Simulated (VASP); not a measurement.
Write the native input for VASP 6.6.1 that does the following.

```
Task                   : single point
Functional             : r2SCAN
Potentials or basis    : VASP PAW PBE potentials, release 64 (Y_sv)
Cutoff                 : 520 eV
k mesh                 : 18 × 18 × 18
Occupations            : gaussian, width 0.15 eV
Spin                   : no spin polarisation
Dipole correction      : no
Further INCAR settings : ALGO = Normal; EDIFF = 1e-06; NBANDS = 12
```

Crystal: Y.

```
CELL_PARAMETERS angstrom
0.97167 3.05381 3.05381
3.05381 0.97167 3.05381
3.05381 3.05381 0.97167
ATOMIC_POSITIONS crystal
Y 0.00000 0.00000 0.00000
```

This cell differs from its parent crystal: ratio of the length along [111] to the lengths across it x 1.7, volume and fractional coordinates fixed.

The input as run:

POSCAR

```
Y
1.0
    0.9716656879      3.0538064476      3.0538064476
    3.0538064476      0.9716656879      3.0538064476
    3.0538064476      3.0538064476      0.9716656879
Y
1
Direct
    0.0000000000      0.0000000000      0.0000000000
```

INCAR.step1

```
SYSTEM = Y
ALGO     = Normal         ! electronic algorithm
EDIFF    = 1E-4           ! SCF threshold, eV
ENCUT    = 520            ! plane-wave cutoff, eV
GGA      = PE             ! functional
ISMEAR   = 0              ! smearing method
LASPH    = .TRUE.         ! aspherical terms in the spheres
LCHARG   = .FALSE.        ! write CHGCAR
LREAL    = .FALSE.        ! projectors in reciprocal space
LWAVE    = .TRUE.         ! write WAVECAR
NBANDS   = 12             ! bands
NELM     = 100            ! most SCF steps
PREC     = Accurate       ! precision mode
SIGMA    = 0.15           ! smearing width, eV
```

INCAR.step2

```
SYSTEM = Y
ALGO     = Normal         ! electronic algorithm
EDIFF    = 1E-6           ! SCF threshold, eV
ENCUT    = 520            ! plane-wave cutoff, eV
ISIF     = 2              ! what is computed and relaxed
ISMEAR   = 0              ! smearing method
ISTART   = 1            
LASPH    = .TRUE.         ! aspherical terms in the spheres
LCHARG   = .FALSE.        ! write CHGCAR
LMIXTAU  = .TRUE.       
LREAL    = .FALSE.        ! projectors in reciprocal space
LWAVE    = .FALSE.        ! write WAVECAR
METAGGA  = R2SCAN         ! meta-GGA
NBANDS   = 12             ! bands
NELM     = 100            ! most SCF steps
PREC     = Accurate       ! precision mode
SIGMA    = 0.15           ! smearing width, eV
```

KPOINTS

```
k-points
0
G
  18 18 18
  0 0 0
```

Potentials or basis: VASP PAW PBE potentials, release 64 (Y_sv).

The run is started by

```bash
$ cat potpaw_PBE.64/Y_sv/POTCAR > POTCAR
$ cp INCAR.step1 INCAR
$ mpirun -np 1 vasp_std > vasp.out
$ cp INCAR.step2 INCAR
$ mpirun -np 1 vasp_std > vasp.out
```

It gave:

* Pressure: 10.2 GPa
* Band gap on the k mesh: zero (an odd number of electrons rules out a gap without spin polarisation)

Caveat: the cell stands under pressure; the PAW data sets were made with another functional, which shifts forces and pressure a little.

It took 15 min on 1 thread of Intel(R) Xeon(R) Platinum 8488C (Sapphire Rapids), on a shared host, peak memory 0.44 GiB.
